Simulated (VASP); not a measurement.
Here is a VASP 6.6.1 calculation.

INCAR

```
SYSTEM = CO2
ALGO = Normal ; EDIFF = 1E-6
ENCUT = 1000 ; GGA_COMPAT = .False.
ISIF = 2 ; ISMEAR = 0
LASPH = .True. ; LCHARG = .True.
LELF = .True. ; LREAL = .False.
LVHAR = .True. ; LWAVE = .False.
NBANDS = 15 ; NELM = 120
NELMDL = -8 ; PREC = Accurate
SIGMA = 0.01
```

KPOINTS

```
k-points
0
Gamma
  1 1 1
  0 0 0
```

POSCAR

```
CO2
1.0
   12.0000000000      0.0000000000      0.0000000000
    0.0000000000     12.5000000000      0.0000000000
    0.0000000000      0.0000000000     13.0000000000
C O
1 2
Direct
    0.5000000000      0.5000000000      0.5000000000
    0.5000000000      0.5000000000      0.5900471973
    0.5000000000      0.5000000000      0.4099528027
```

Potentials or basis: VASP PAW LDA potentials, release 64 (C_h, O_h).

Run with:

```sh
$ cat potpaw_LDA.64/C_h/POTCAR potpaw_LDA.64/O_h/POTCAR > POTCAR
$ mpirun -np 1 vasp_gam > vasp.out
```

(1) Predict the gap between the frontier levels.

(2) What does it give for the largest force?

Answers

(1) 8.25 eV.

(2) 0.839 eV/Å.

Timing: the LDA single point behind this (3 atoms in its input) took 5.2 min (wall time) on one MPI rank of Intel Xeon Platinum 8375C (Ice Lake). The host was shared with other jobs.
